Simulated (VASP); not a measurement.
Write the native input for VASP 6.6.1 that does the following.

| Quantity | Value |
| --- | --- |
| Task | single point |
| Functional | PBE |
| Dispersion | D3(BJ) |
| Potentials or basis | VASP PAW PBE potentials, release 64 (Se, W_sv) |
| Cutoff | 520 eV |
| k mesh | 9 × 9 × 1 |
| Occupations | gaussian, width 0.05 eV |
| Spin | no spin polarisation |
| Dipole correction | yes |
| Further INCAR settings | ALGO = Normal; EDIFF = 1e-07; NBANDS = 35 |

The structure of WSe2 lies in POSCAR:

```
WSe2
1.0
    3.2854926209      0.0000000000      0.0000000000
   -1.6427463104      2.8453200736      0.0000000000
    0.0000000000      0.0000000000     24.2386466044
Se W
4 2
Direct
    0.3333333333      0.6666666667      0.1856539300
    0.3333333333      0.6666666667      0.3246601772
    0.5000000000      1.3333333333      0.4550304925
    0.5000000000      1.3333333333      0.5940367397
    0.6666666667      0.3333333333      0.2551570536
    0.8333333333      1.0000000000      0.5245336161
```

This cell differs from its parent crystal: layers slid over each other.

One way to write it, as run:

INCAR

```
PREC     = Accurate       # precision mode
ENCUT    = 520            # plane-wave cutoff, eV
EDIFF    = 1E-7           # SCF threshold, eV
ISMEAR   = 0              # smearing method
SIGMA    = 0.05           # smearing width, eV
LREAL    = False          # projectors in reciprocal space
LASPH    = True           # aspherical terms in the spheres
NELM     = 80             # most SCF steps
ALGO     = Normal         # electronic algorithm
ISIF     = 2              # what is computed and relaxed
LWAVE    = False          # write WAVECAR
LCHARG   = False          # write CHGCAR
LDIPOL   = True         
IDIPOL   = 3            
DIPOL    = 0.5 0.5 0.390
GGA      = PE             # functional
IVDW     = 12             # dispersion correction
NBANDS   = 35             # bands
```

KPOINTS

```
Automatic mesh
0
Gamma
  9 9 1
```

Potentials or basis: VASP PAW PBE potentials, release 64 (Se, W_sv).

Command:

```console
$ cat potpaw_PBE.64/Se/POTCAR potpaw_PBE.64/W_sv/POTCAR > POTCAR
$ mpirun -np 1 vasp_std > vasp.out
```

Results of the run:

```yaml
Largest_force: 0.066 eV/Å
Band_gap_on_the_k_mesh: 1.45 eV (least direct gap 1.63 eV)
Dispersion_energy_per_atom: -0.399 eV
```

Caveat: the cell differs from its parent crystal (layers slid over each other); spin-orbit coupling is left out, which moves the levels of the heavy elements.

Run time: 6.8 min on 1 thread of Intel(R) Xeon(R) Platinum 8375C CPU @ 2.90GHz (Ice Lake) (shared host), peak memory 0.48 GiB.
